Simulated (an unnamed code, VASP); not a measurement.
Ta: VASP beside the unnamed code

```xyz
2
Lattice="3.3196 0.0000 0.0000 0.0000 3.3196 0.0000 0.0000 0.0000 3.3196" Properties=species:S:1:pos:R:3 pbc="T T T"
Ta    0.0000    0.0000    0.0000
Ta    1.6598    1.6598    1.6598
```

Alike in both runs: task single point; functional PBE; k mesh 12 × 12 × 12; occupations fermi-dirac, width 0.08 eV; no spin polarisation.

|  | VASP | unnamed code |
| --- | --- | --- |
| version | VASP 6.6.1 | unnamed code |
| potentials or method | VASP PAW PBE potentials, release 64 (Ta_pv), cutoff 520 eV | all-electron LAPW, scalar-relativistic |

```csv
,VASP,unnamed code,unnamed code less VASP
pressure (GPa),0.1,0.0,-0.14
```

The unnamed code ran all-electron here, and VASP with PAW potentials.

Neither program's run includes spin-orbit coupling.

Run times:

- unnamed code: 14 s of wall time on 2 threads of an Arm Neoverse V2, started by `dft run input.yaml --threads 2 --pin off --max-ram 5120MiB --backend cpu --events-out ev --progress --plain --runs-dir out`.

Each time is that of a single run on a host shared with other jobs, which can slow it. A run may also have computed things that aren't shown. The unnamed code was a development build. These times show the scale of the cost.
